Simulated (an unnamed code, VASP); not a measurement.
**Two plane-wave programs on LiH3O2**

The input POSCAR:

```
LiH3O2
1.0
    3.7076500000     -4.1527000000      0.0000000000
    3.7076500000      4.1527000000      0.0000000000
   -1.0983600000      0.0000000000      3.0002700000
Li H O
2 6 4
Direct
    0.6533332788      0.3466667212      0.5000000000
    0.3466667212      0.6533332788      0.5000000000
    0.2622443233      0.2622443233      0.6664436583
    0.7377556767      0.7377556767      0.3335563417
    0.9811373116      0.2444744643      0.1366770058
    0.7555255357      0.0188626884      0.8633229942
    0.0188626884      0.7555255357      0.8633229942
    0.2444744643      0.9811373116      0.1366770058
    0.2841673939      0.2841673939      0.3825303160
    0.7158326061      0.7158326061      0.6174696840
    0.7928096125      0.2071903875      0.0000000000
    0.2071903875      0.7928096125      0.0000000000
```

File INCAR.step1:

```
SYSTEM = LiH3O2
PREC = Accurate ; ENCUT = 910
ISMEAR = -1 ; SIGMA = 0.02
LREAL = .False. ; LASPH = .True.
NELM = 120 ; NBANDS = 30
GGA = PE ; ALGO = Normal
EDIFF = 1E-5 ; LWAVE = .True.
LCHARG = .False. ; GGA_COMPAT = .False.
```

Contents of INCAR.step2:

```
SYSTEM = LiH3O2
PREC = Accurate ; ENCUT = 910
EDIFF = 1E-7 ; ISMEAR = -1
SIGMA = 0.02 ; LREAL = .False.
LASPH = .True. ; NELM = 120
ALGO = Normal ; ISIF = 2
LWAVE = .False. ; LCHARG = .False.
METAGGA = R2SCAN ; LMIXTAU = .True.
LEFG = .True. ; NBANDS = 30
ISTART = 1 ; GGA_COMPAT = .False.
```

The input KPOINTS:

```
regular mesh
0
Gamma
  4 4 7
  0 0 0
```

Input for the unnamed code:

```yaml
crystal:
  lattice:
    - [3.70765, -4.1527, 0.0]
    - [3.70765, 4.1527, 0.0]
    - [-1.09836, 0.0, 3.00027]
  atoms:
    - { symbol: Li, position: [0.6533332788, 0.3466667212, 0.5] }
    - { symbol: Li, position: [0.3466667212, 0.6533332788, 0.5] }
    - { symbol: H, position: [0.2622443233, 0.2622443233, 0.6664436583] }
    - { symbol: H, position: [0.7377556767, 0.7377556767, 0.3335563417] }
    - { symbol: H, position: [0.9811373116, 0.2444744643, 0.1366770058] }
    - { symbol: H, position: [0.7555255357, 0.0188626884, 0.8633229942] }
    - { symbol: H, position: [0.0188626884, 0.7555255357, 0.8633229942] }
    - { symbol: H, position: [0.2444744643, 0.9811373116, 0.1366770058] }
    - { symbol: O, position: [0.2841673939, 0.2841673939, 0.382530316] }
    - { symbol: O, position: [0.7158326061, 0.7158326061, 0.617469684] }
    - { symbol: O, position: [0.7928096125, 0.2071903875, 0.0] }
    - { symbol: O, position: [0.2071903875, 0.7928096125, 0.0] }
kpoints:
  mp_grid: { grid: [4, 4, 7] }
scf:
  occupations: { method: fermi_dirac, width: 0.02 }
hamiltonian:
  xc: r2scan
  pseudopotentials: { kind: paw }
output:
  forces: true
  stress: true
  populations: true
  efg:
    quadrupole_moments_barn: { Li: -0.0401, H: 0.00285783, O: -0.02558 }
    contact_densities: true
  write_density: true
  write_potential: true
  elf: true
  volumetric_format: npy
```

Alike in both runs: task electric field gradients; functional r2SCAN; k mesh 4 × 4 × 7; occupations fermi-dirac, width 0.02 eV; no spin polarisation.

```csv
,VASP,unnamed code
version,VASP 6.6.1,unnamed code
potentials or method,"VASP PAW PBE potentials, release 64 (Li_sv, H_h, O_h)","plane-wave PAW, scalar-relativistic"
plane-wave cutoff (eV),910,500
valence electrons in the cell,36,36
```

VASP gave:

| Quantity | Value |
| --- | --- |
| gap on the k mesh at the Fermi level (eV) | 5.39 |
| rms of the force components (eV/Å) | 0.187 |
| size of Vzz on the site where it differs most (V/Å²) | 112.7 |

Task: Which values does the unnamed code return?

Result: gap on the k mesh at the Fermi level (eV): 5.36; rms of the force components (eV/Å): 0.211; size of Vzz on the site where it differs most (V/Å²): 113.4.

VASP's potentials were made for PBE, not for r2SCAN. Atom by atom the forces differ by 0.025 eV/Å (rms over components). With one functional, cell and mesh, what is left measures potentials, basis and numerics.

Noted on VASP's run: the cutoff is under 1.25 times that of the potentials, so the pressure is a little rough.

Run times:

|  | unnamed code | VASP |
| --- | --- | --- |
| wall time | 19 s | not given |
| run on | 1 thread | 1 core |
| processor | Arm Neoverse V2 | Intel Xeon Platinum 8259CL (Skylake/Cascade Lake) |
| launch command | `dft run input.yaml --threads 1 --pin off --max-ram 2560MiB --backend cpu --events-out ev --progress --plain --runs-dir out` | `mpirun -np 1 vasp_std > vasp.out` |

Each run was timed once on a host shared with other jobs, which can slow it. A time includes anything else that the run computed. The unnamed code was a development build.
